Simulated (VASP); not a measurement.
# HfO2 (Fm-3m) in VASP: single point with r2SCAN+rVV10

Aim: the single point of HfO2 with r2SCAN+rVV10.

Everything below comes from runs of VASP 6.6.1. Logs are shortened: lines on timing, memory, paths and dates and some standing lists are left out, and cuts for length are marked.

### 1 The cell of the first run

Symmetry: Fm-3m, No. 225, cubic system. The conventional cell has a = 5.047 Å, b = 5.047 Å, c = 5.047 Å, α = 90.00°, β = 90.00°, γ = 90.00°. Hf (site symmetry m-3m) has 8 O at 2.19 Å within 2.9 Å. O (site symmetry -43m) has 4 Hf at 2.19 Å and 6 O at 2.52 Å within 2.9 Å.

### 2 Single point, r2SCAN+rVV10

The input, POSCAR:

```
HfO2
1.0
    0.0000000000      2.5237004626      2.5237004626
    2.5237004626      0.0000000000      2.5237004626
    2.5237004626      2.5237004626      0.0000000000
Hf O
1 2
Direct
    0.0000000000      0.0000000000      0.0000000000
    0.2500000000      0.2500000000      0.2500000000
    0.7500000000      0.7500000000      0.7500000000
```

The input, INCAR.step1:

```
SYSTEM = HfO2
ALGO = Normal ; EDIFF = 1E-5
ENCUT = 660 ; GGA = PE
GGA_COMPAT = .FALSE. ; ISMEAR = 0
LASPH = .TRUE. ; LCHARG = .FALSE.
LREAL = .FALSE. ; LWAVE = .TRUE.
NBANDS = 18 ; NELM = 120
PREC = Accurate ; SIGMA = 0.02
```

The input, INCAR.step2:

```
SYSTEM = HfO2
ALGO = Normal ; BPARAM = 11.95
CPARAM = 0.0093 ; EDIFF = 1E-6
ENCUT = 660 ; GGA_COMPAT = .FALSE.
ISIF = 2 ; ISMEAR = 0
ISTART = 1 ; IVDW_NL = 2
LASPH = .TRUE. ; LCHARG = .FALSE.
LMIXTAU = .TRUE. ; LREAL = .FALSE.
LUSE_VDW = .TRUE. ; LWAVE = .FALSE.
METAGGA = R2SCAN ; NBANDS = 18
NELM = 120 ; PREC = Accurate
SIGMA = 0.02
```

The input, KPOINTS:

```
k-points
0
G
  8 8 8
  0 0 0
```

Potentials or basis: VASP PAW PBE potentials, release 64 (Hf_pv, O).

Started as:

```
$ cat potpaw_PBE.64/Hf_pv/POTCAR potpaw_PBE.64/O/POTCAR > POTCAR
$ cp INCAR.step1 INCAR
$ mpirun -np 1 vasp_std > vasp.out
$ cp INCAR.step2 INCAR
$ mpirun -np 1 vasp_std > vasp.out
```

OUTCAR:

```text
SYSTEM = HfO2
   BPARAM = 11.95
   EDIFF = 1E-6
   ENCUT = 660
   ISIF = 2
   ISMEAR = 0
   ISTART = 1
   IVDW_NL = 2
   LASPH = .TRUE.
   LREAL = .FALSE.
   METAGGA = R2SCAN
   NELM = 120
   PREC = Accurate

 ion  position               nearest neighbor table
   1  0.000  0.000  0.000-   3 2.19   3 2.19   3 2.19   2 2.19   3 2.19   2 2.19   2 2.19   2 2.19

   2  0.250  0.250  0.250-   1 2.19   1 2.19   1 2.19   1 2.19
   3  0.750  0.750  0.750-   1 2.19   1 2.19   1 2.19   1 2.19

  LATTYP: Found a face centered cubic cell.
 ALAT       =     5.0474009252

  Lattice vectors:

 A1 = (   0.0000000000,   2.5237004626,   2.5237004626)
 A2 = (   2.5237004626,   0.0000000000,   2.5237004626)
 A3 = (   2.5237004626,   2.5237004626,   0.0000000000)

Analysis of symmetry for initial positions (statically):
=====================================================================
 Subroutine PRICEL returns:
 Original cell was already a primitive cell.

 Routine SETGRP: Setting up the symmetry group for a
 face centered cubic supercell.

 Subroutine GETGRP returns: Found 48 space group operations
 (whereof 48 operations were pure point group operations)
 out of a pool of 48 trial point group operations.

The static configuration has the point symmetry O_h .

Analysis of symmetry for dynamics (positions and initial velocities):
=====================================================================
 Subroutine PRICEL returns:
 Original cell was already a primitive cell.

 Routine SETGRP: Setting up the symmetry group for a
 face centered cubic supercell.

 Subroutine GETGRP returns: Found 48 space group operations
 (whereof 48 operations were pure point group operations)
 out of a pool of 48 trial point group operations.

The dynamic configuration has the point symmetry O_h .

 Subroutine INISYM returns: Found 48 space group operations
 (whereof 48 operations are pure point group operations),
 and found     1 'primitive' translations

----------------------------------------------------------------------------------------

                                     Primitive cell

  volume of cell :      32.1472

  direct lattice vectors                    reciprocal lattice vectors
     0.000000000  2.523700463  2.523700463    -0.198121769  0.198121769  0.198121769
     2.523700463  0.000000000  2.523700463     0.198121769 -0.198121769  0.198121769
     2.523700463  2.523700463  0.000000000     0.198121769  0.198121769 -0.198121769

  length of vectors
     3.569051422  3.569051422  3.569051422     0.343156970  0.343156970  0.343156970

  position of ions in fractional coordinates (direct lattice)
     0.000000000  0.000000000  0.000000000
     0.250000000  0.250000000  0.250000000
     0.750000000  0.750000000  0.750000000

  ion indices of the primitive-cell ions
   primitive index   ion index
                 1           1
                 2           2
                 3           3

----------------------------------------------------------------------------------------

 KPOINTS: k-points

Automatic generation of k-mesh.
 Grid dimensions read from file:
 generate k-points for:    8    8    8

 Generating k-lattice:

  Cartesian coordinates                     Fractional coordinates (reciprocal lattice)
    -0.024765221  0.024765221  0.024765221     0.125000000  0.000000000  0.000000000
     0.024765221 -0.024765221  0.024765221     0.000000000  0.125000000  0.000000000
     0.024765221  0.024765221 -0.024765221     0.000000000  0.000000000  0.125000000

  Length of vectors
     0.042894621  0.042894621  0.042894621

  Shift w.r.t. Gamma in fractional coordinates (k-lattice)
     0.000000000  0.000000000  0.000000000

 Subroutine IBZKPT returns following result:
 ===========================================

 Found     29 irreducible k-points:

 Following reciprocal coordinates:
            Coordinates               Weight
  0.000000  0.000000  0.000000      1.000000
  0.125000  0.000000  0.000000      8.000000
  0.250000  0.000000  0.000000      8.000000
  0.375000  0.000000  0.000000      8.000000
  0.500000  0.000000  0.000000      4.000000
  0.125000  0.125000  0.000000      6.000000
[... 16 lines left out ...]
  0.500000  0.250000  0.125000     48.000000
 -0.375000  0.250000  0.125000     24.000000
 [... further k-points ...]
   k-points           NKPTS =     29   k-points in BZ     NKDIM =     29   number of bands    NBANDS=     18
   number of dos      NEDOS =    301   number of ions     NIONS =      3
   total plane-waves  NPLWV =  27000
   dimension x,y,z NGX =    30 NGY =   30 NGZ =   30
   dimension x,y,z NGXF=    60 NGYF=   60 NGZF=   60
   ions per type =               1   2
   NGX,Y,Z   is equivalent  to a cutoff of  13.97, 13.97, 13.97 a.u.
   NGXF,Y,Z  is equivalent  to a cutoff of  27.95, 27.95, 27.95 a.u.
 SYSTEM =  HfO2
   PREC   = accura    normal or accurate (medium, high low for compatibility)
   ISTART =      1    job   : 0-new  1-cont  2-samecut
   ICHARG =      0    charge: 1-file 2-atom 10-const
   ISPIN  =      1    spin polarized calculation?
   LNONCOLLINEAR =      F non collinear calculations
   LSORBIT =      F    spin-orbit coupling
   LASPH  =      T    aspherical Exc in radial PAW
   ENCUT  =  660.0 eV  48.51 Ry    6.96 a.u.   7.48  7.48  7.48*2*pi/ulx,y,z
   NELM   =    120;   NELMIN=  2; NELMDL=  0     # of ELM steps
   EDIFF  = 0.1E-05   stopping-criterion for ELM
   LREAL  =      F    real-space projection
   EDIFFG = 0.1E-04   stopping-criterion for IOM
   NSW    =      0    number of steps for IOM
   IBRION =     -1    ionic relax: 0-MD 1-quasi-New 2-CG
   NFREE  =      0    steps in history (QN), initial steepest desc. (CG)
   ISIF   =      2    stress and relaxation
   ISYM   =      2    0-nonsym 1-usesym 2-fastsym
   POTIM  = 0.5000    time-step for ionic-motion
   TEBEG  =    0.0;   TEEND  =   0.0 temperature during run
   PSTRESS=    0.0 pullay stress
   NELECT =      22.0000    total number of electrons
   NUPDOWN=      -1.0000    fix difference up-down
   EMIN   =  10.00;   EMAX   =-10.00  energy-range for DOS
   EFERMI =   0.00;   METHOD = LEGACY
   ISMEAR =     0;   SIGMA  =   0.02  broadening in eV -4-tet -1-fermi 0-gaus
   EFERMI_NEDOS =   21; number of points for ismear=-14 and -15
   IALGO  =     38    algorithm
   IMIX   =      4    mixing-type and parameters
     AMIX     =   0.40;   BMIX     =  1.00
     AMIX_MAG =   1.60;   BMIX_MAG =  1.00
  volume/ion in A,a.u.               =      10.72        72.31
  Fermi-wavevector in a.u.,A,eV,Ry     =   1.442673  2.726257 28.317881  2.081306
  Thomas-Fermi vector in A             =   2.561167
   LORBIT       =      0    0 simple, 1 ext, 2 COOP (PROOUT), +10 PAW based schemes
   METAGGA = R2SCAN    functional components
   LHFCALC =     F    Hartree Fock is set to
   AEXX    =    0.0000 exact exchange contribution
   IVDW_NL    =     2    kernel type
   BPARAM     =11.9500
   IVDW    =     0    specifies the selected vdW correction
   LEPSILON=     F    determine dielectric tensor
   LRPA    =     F    only Hartree local field effects (RPA)
 non-spin polarized calculation
 Gauss-broadening in eV      SIGMA  =   0.02
  energy-cutoff  :      660.00
  volume of cell :       32.15
 maximum number of plane-waves:      1254
 NGX is ok and might be reduce to    30
   NGX = 15   NGY = 15   NGZ = 15

 number of electron      21.9999999 magnetization

 Free energy of the ion-electron system (eV)
  ---------------------------------------------------
  ext. energy  EPLUGINS =         0.00000000
  ---------------------------------------------------
  free energy    TOTEN  =       -68.08231153 eV

  energy without entropy =      -68.08231153  energy(sigma->0) =      -68.08231153

 E-fermi :   4.2158     XC(G=0): -12.7128

 val. band max:        4.0091370997   @ k =   0.5000   0.5000   0.0000
 cond. band min:       8.3102141538   @ k =   0.5000   0.5000   0.0000
 fundamental gap:      4.3010770541
 Fermi energy:         4.2157980169

 k-point     1 :       0.0000    0.0000    0.0000
  band No.  band energies     occupation
      1     -26.5540      2.00000
      2     -26.5540      2.00000
      3     -26.5540      2.00000
      4     -15.8080      2.00000
      5     -12.7321      2.00000
      6      -1.5221      2.00000
[... 10 lines left out ...]
     17      15.1955      0.00000
     18      16.7950      0.00000

 k-point     2 :       0.1250    0.0000    0.0000
  band No.  band energies     occupation
      1     -26.6285      2.00000
      2     -26.5617      2.00000
      3     -26.5617      2.00000
      4     -15.5920      2.00000
      5     -12.9044      2.00000
      6      -1.3665      2.00000
[... 10 lines left out ...]
     17      14.9096      0.00000
     18      16.7937      0.00000

 k-point     3 :       0.2500    0.0000    0.0000
  band No.  band energies     occupation
      1     -26.8005      2.00000
      2     -26.5804      2.00000
      3     -26.5804      2.00000
      4     -15.0856      2.00000
      5     -13.2507      2.00000
      6      -0.9799      2.00000
[... 10 lines left out ...]
     17      14.4092      0.00000
     18      16.7873      0.00000

 k-point     4 :       0.3750    0.0000    0.0000
  band No.  band energies     occupation
      1     -26.9628      2.00000
      2     -26.5989      2.00000
      3     -26.5989      2.00000
      4     -14.6665      2.00000
      5     -13.4372      2.00000
      6      -0.5898      2.00000
[... 10 lines left out ...]
     17      14.1869      0.00000
     18      16.7719      0.00000

 k-point     5 :       0.5000    0.0000    0.0000
  band No.  band energies     occupation
      1     -27.0275      2.00000
      2     -26.6065      2.00000
      3     -26.6065      2.00000
      4     -14.5644      2.00000
      5     -13.4218      2.00000
      6      -0.4351      2.00000
[... 10 lines left out ...]
     17      14.1135      0.00000
     18      16.7805      0.00000

 k-point     6 :       0.1250    0.1250    0.0000
  band No.  band energies     occupation
      1     -26.6356      2.00000
      2     -26.5731      2.00000
      3     -26.5731      2.00000
      4     -15.5158      2.00000
      5     -12.9630      2.00000
      6      -1.3490      2.00000
[... 10 lines left out ...]
     17      14.8526      0.00000
     18      16.7925      0.00000

 k-point     7 :       0.2500    0.1250    0.0000
  band No.  band energies     occupation
      1     -26.7627      2.00000
      2     -26.5942      2.00000
      3     -26.5938      2.00000
      4     -15.0899      2.00000
      5     -13.2566      2.00000
      6      -1.0612      2.00000
[... 10 lines left out ...]
     17      14.5101      0.00000
     18      16.7903      0.00000

 k-point     8 :       0.3750    0.1250    0.0000
  band No.  band energies     occupation
      1     -26.9136      2.00000
      2     -26.6262      2.00000
      3     -26.6127      2.00000
      4     -14.6106      2.00000
      5     -13.5039      2.00000
      6      -0.7226      2.00000
[... 10 lines left out ...]
     17      14.8048      0.00000
     18      16.7829      0.00000
[... 229 lines left out ...]
     17      16.7726      0.00000
     18      16.8908      0.00000

 k-point    20 :      -0.3750    0.3750    0.0000
  band No.  band energies     occupation
      1     -26.9590      2.00000
      2     -26.8020      2.00000
      3     -26.6584      2.00000
      4     -13.9786      2.00000
      5     -13.6854      2.00000
      6      -1.9649      2.00000
[... 10 lines left out ...]
     17      16.7880      0.00000
     18      17.2111      0.00000

 k-point    21 :       0.5000    0.5000    0.0000
  band No.  band energies     occupation
      1     -27.0608      2.00000
      2     -26.6832      2.00000
      3     -26.6832      2.00000
      4     -14.0511      2.00000
      5     -13.5896      2.00000
      6      -2.6315      2.00000
[... 10 lines left out ...]
     17      16.7892      0.00000
     18      18.1938      0.00000

 k-point    22 :       0.3750    0.2500    0.1250
  band No.  band energies     occupation
      1     -26.8538      2.00000
      2     -26.6574      2.00000
      3     -26.6042      2.00000
      4     -14.6495      2.00000
      5     -13.5141      2.00000
      6      -0.9897      2.00000
[... 10 lines left out ...]
     17      14.6296      0.00000
     18      16.7895      0.00000

 k-point    23 :       0.5000    0.2500    0.1250
  band No.  band energies     occupation
      1     -26.9323      2.00000
      2     -26.7190      2.00000
      3     -26.6252      2.00000
      4     -14.2674      2.00000
      5     -13.6608      2.00000
      6      -0.9849      2.00000
[... 10 lines left out ...]
     17      15.4719      0.00000
     18      16.7867      0.00000

 k-point    24 :      -0.3750    0.2500    0.1250
  band No.  band energies     occupation
      1     -26.9625      2.00000
      2     -26.7441      2.00000
      3     -26.6355      2.00000
      4     -14.1938      2.00000
      5     -13.6208      2.00000
      6      -0.9875      2.00000
[... 10 lines left out ...]
     17      15.5814      0.00000
     18      16.7852      0.00000

 [... further k-points ...]

------------------------ aborting loop because EDIFF is reached ----------------------------------------

  FORCE on cell =-STRESS in cart. coord.  units (eV):
  Direction    XX          YY          ZZ          XY          YZ          ZX
  --------------------------------------------------------------------------------------
  -------------------------------------------------------------------------------------
  Total       -0.7995170     -0.7995170     -0.7995170      0.0000000      0.0000000      0.0000000
  in kB      -39.8469295    -39.8469295    -39.8469295      0.0000000      0.0000000      0.0000000
  external PRESSURE =     -39.8469295 kB  Pullay stress =       0.0000000 kB

 VOLUME and BASIS-vectors are now :
 -----------------------------------------------------------------------------
  energy-cutoff  :      660.00
  volume of cell :       32.15
      direct lattice vectors                 reciprocal lattice vectors
     0.000000000  2.523700463  2.523700463    -0.198121769  0.198121769  0.198121769
     2.523700463  0.000000000  2.523700463     0.198121769 -0.198121769  0.198121769
     2.523700463  2.523700463  0.000000000     0.198121769  0.198121769 -0.198121769

 POSITION                                       TOTAL-FORCE (eV/Angst)
 -----------------------------------------------------------------------------------
      0.00000      0.00000      0.00000         0.000000      0.000000      0.000000
      1.26185      1.26185      1.26185         0.000000     -0.000000     -0.000000
      3.78555      3.78555      3.78555        -0.000000      0.000000      0.000000
 -----------------------------------------------------------------------------------
    total drift:                                0.000000     -0.000000      0.000000

  FREE ENERGIE OF THE ION-ELECTRON SYSTEM (eV)
  ---------------------------------------------------
  free  energy   TOTEN  =       -68.0823115310 eV

  energy  without entropy=      -68.0823115310  energy(sigma->0) =      -68.08231153
```

Run time: 2.8 min. Hardware: 1 thread of Intel Xeon (Emerald Rapids), shared host; peak memory 0.29 GiB.

What came out:

* Free energy: -68.0823 eV
* Pressure: -4.0 GPa
* Band gap on the k mesh: 4.30 eV

Levels at points of the mesh, in eV from the valence-band top:
| k point | band 9 | band 10 | band 11 | band 12 | band 13 | band 14 |
| --- | --- | --- | --- | --- | --- | --- |
| (0.00, 0.00, 0.00) | -0.65 | -0.65 | -0.65 | 4.43 | 4.43 | 6.48 |
| (0.50, 0.00, 0.00) | -2.85 | -1.91 | -1.91 | 5.14 | 5.14 | 7.63 |
| (0.50, 0.50, 0.00) | -1.58 | -1.58 | 0.00 | 4.30 | 6.08 | 7.30 |

Caveat: the cell stands under tension; the PAW data sets were made with another functional, which shifts forces and pressure a little; spin-orbit coupling is left out, which moves the levels of the heavy elements.
